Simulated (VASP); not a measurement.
ReS: single point with r2SCAN

Crystal: ReS.

```
Re S
1.0
     3.65546    0.00000    0.00000
    -1.82773    3.16572    0.00000
     0.00000    0.00000    5.18598
Re S
2 2
Cartesian
  0.0000 0.0000 0.0000
  0.0000 0.0000 2.5930
  0.0000 2.1105 1.2965
  1.8277 1.0552 3.8895
```

* Program: VASP 6.6.1
* Task: single point
* Functional: r2SCAN
* Potentials or basis: VASP PAW PBE potentials, release 64 (Re_sv_GW, S)
* Cutoff: 610 eV
* k mesh: 12 × 12 × 8
* Occupations: gaussian, width 0.1 eV
* Spin: no spin polarisation

| Item | Value |
| --- | --- |
| Pressure | -0.7 GPa |
| Band gap on the k mesh | zero (bands 21 and 22 overlap by 2.47 eV) |

Stress tensor (GPa, compression positive):
```
-0.59  0.00  0.00
 0.00 -0.59  0.00
 0.00  0.00 -0.77
```

Levels at points of the mesh, in eV from the Fermi level:
| k point | band 19 | band 20 | band 21 | band 22 | band 23 | band 24 |
| --- | --- | --- | --- | --- | --- | --- |
| (0.00, 0.00, 0.00) | -2.55 | -2.29 | -2.29 | 1.37 | 1.37 | 2.33 |
| (0.50, 0.00, 0.00) | -1.18 | -0.30 | -0.26 | 0.71 | 1.18 | 1.62 |
| (0.00, 0.00, 0.50) | -2.20 | -2.20 | -1.86 | -1.86 | 2.40 | 2.40 |
| (0.50, 0.00, 0.50) | -0.67 | -0.67 | -0.51 | -0.51 | 1.46 | 1.46 |

Run time: 6.1 min on 1 thread of Intel(R) Xeon(R) 6975P-C (Granite Rapids), on a shared host, peak memory 0.33 GiB.

Caveat: the PAW data sets were made with another functional, which shifts forces and pressure a little; spin-orbit coupling is left out, which moves the levels of the heavy elements.
